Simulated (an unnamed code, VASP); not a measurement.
TiH6 in VASP and in the unnamed code

Contents of INCAR:

```
SYSTEM = TiH6
PREC = Accurate
ENCUT = 500
EDIFF = 1E-7
ISMEAR = 0
SIGMA = 0.1
LREAL = .FALSE.
LASPH = .TRUE.
NELM = 120
ALGO = Normal
ISIF = 3
LWAVE = .FALSE.
LCHARG = .FALSE.
GGA = PE
IBRION = 2
NSW = 90
EDIFFG = -0.04
GGA_COMPAT = .FALSE.
NELMIN = 4
```

The input KPOINTS:

```
Automatic mesh
0
G
  6 6 4
  0 0 0
```

POSCAR

```
TiH6
1.0
    3.2721168600      0.0000000000      0.0000000000
   -1.6360584300      2.8337363200      0.0000000000
    0.0000000000      0.0000000000      5.9273259700
Ti H
1 6
Direct
    0.0000000000      0.0000000000      0.5000000000
    0.5000000000      0.0000000000      0.5000000000
    0.0000000000      0.5000000000      0.5000000000
    0.5000000000      0.5000000000      0.5000000000
    0.5000000000      0.0000000000      0.0000000000
    0.0000000000      0.5000000000      0.0000000000
    0.5000000000      0.5000000000      0.0000000000
```

Input for the unnamed code:

```yaml
crystal:
  lattice:
    - [3.27211686, 0.0, 0.0]
    - [-1.63605843, 2.83373632, 0.0]
    - [0.0, 0.0, 5.92732597]
  atoms:
    - { symbol: Ti, position: [0.0, 0.0, 0.5] }
    - { symbol: H, position: [0.5, 0.0, 0.5] }
    - { symbol: H, position: [0.0, 0.5, 0.5] }
    - { symbol: H, position: [0.5, 0.5, 0.5] }
    - { symbol: H, position: [0.5, 0.0, 0.0] }
    - { symbol: H, position: [0.0, 0.5, 0.0] }
    - { symbol: H, position: [0.5, 0.5, 0.0] }
basis:
  ecutwfc: 420
kpoints:
  mp_grid: { grid: [6, 6, 4] }
hamiltonian:
  xc: pbe
scf:
  occupations: { method: gaussian, width: 0.1 }
  lower_state_search: "off"
output:
  forces: true
  stress: true
  eigenvalues: true
relax:
  adjacent_minimum: "off"
  f_tol: 0.04
  max_steps: 70
  cell: { stress_tol: 0.4 }
```

Alike in both runs: task relaxation of cell and atoms; functional PBE; k mesh 6 × 6 × 4; occupations gaussian, width 0.1 eV; no spin polarisation.

|  | VASP | unnamed code |
| --- | --- | --- |
| version | VASP 6.6.1 | unnamed code |
| potentials or method | VASP PAW PBE potentials, release 64 (Ti_sv, H), cutoff 500 eV | scalar-relativistic, plane waves, PAW |
| valence electrons in the cell | 18 | 18 |

VASP gave:

* gap on the k mesh at the Fermi level, each at its own relaxed structure (eV): none
* relaxed volume (Å³/atom): 4.77
* relaxed length of the cell vector where the two differ most in proportion (Å): 3.723

Question: What did the unnamed code give for the same quantities?

Answer: gap on the k mesh at the Fermi level, each at its own relaxed structure (eV): none; relaxed volume (Å³/atom): 4.79; relaxed length of the cell vector where the two differ most in proportion (Å): 3.733.

A gap of «none» marks a metal or a gap that the smearing closes.

The k mesh is coarse, so the values compare programs but aren't converged. Noted on VASP's run: the volume moved by over 15 %.

Cost of the runs:

- unnamed code: 19 s of wall time on 1 thread of an Intel Xeon at 2.7 GHz, started by `dft run input.yaml --threads 1 --pin off --max-ram 2560MiB --backend cpu --events-out ev --progress --plain --runs-dir out`.

Each time is that of a single run on a host shared with other jobs, which can slow it. The unnamed code's time covers its whole relaxation, of 18 steps. The unnamed code was a development build. These times show the scale of the cost.
